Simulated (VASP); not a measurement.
Set up this calculation in VASP 6.6.1, as the native input.

```
Task                                : relaxation of the atoms
Functional                          : PBE
Potentials or basis                 : VASP PAW PBE potentials, release 64 (Ta_pv, C)
Cutoff                              : 520 eV
k mesh                              : 8 × 8 × 1
Occupations                         : gaussian, width 0.1 eV
Spin                                : no spin polarisation
Dipole correction                   : yes
Atoms held fixed (from 0)           : [0, 1, 2, 3]
Further INCAR settings              : ALGO = Fast; EDIFF = 1e-06; IBRION = 2; EDIFFG = -0.025; NSW = 36
Atoms held along some axes (from 0) : atom 4 along a and b
```

The structure of Ta4C lies in POSCAR:

```
Ta4C
1.0
    3.3189671336      0.0000000000      0.0000000000
    0.0000000000      3.3189671336      0.0000000000
    0.0000000000      0.0000000000     20.2996557667
Ta C
4 1
Selective dynamics
Direct
    0.5000000000      0.5000000000      0.1970476764  F F F
    0.0000000000      0.0000000000      0.2787970216  F F F
    0.5000000000      0.5000000000      0.3599139024  F F F
    0.0000000000      0.0000000000      0.4334879304  F F F
    0.2500000000      0.3750000000      0.5054103323  F F T
```

The input as run:

INCAR

```
PREC = Accurate
ENCUT = 520
EDIFF = 1E-6
ISMEAR = 0
SIGMA = 0.1
LREAL = False
LASPH = True
NELM = 60
ALGO = Fast
ISIF = 2
LWAVE = False
LCHARG = False
LDIPOL = True
IDIPOL = 3
DIPOL = 0.5 0.5 0.355
GGA = PE
IBRION = 2
NSW = 36
EDIFFG = -0.025
KPAR = 4
```

KPOINTS

```
Automatic mesh
0
Gamma
  8 8 1
```

Potentials or basis: VASP PAW PBE potentials, release 64 (Ta_pv, C).

The run is started by

```console
$ cat potpaw_PBE.64/Ta_pv/POTCAR potpaw_PBE.64/C/POTCAR > POTCAR
$ mpirun -np 4 vasp_std > vasp.out
```

Results of the run:

```yaml
Energy_gained_by_relaxing: 170.0 meV/atom
Ionic_steps: 5
Band_gap_on_the_k_mesh: zero (bands 24 and 25 overlap by 0.53 eV)
```

Caveat: spin-orbit coupling is left out, which moves the levels of the heavy elements.

Wall time 14 min on 4 MPI ranks on Oxide Virtual Turin-like Processor, on a shared host, peak memory 0.47 GiB a rank.
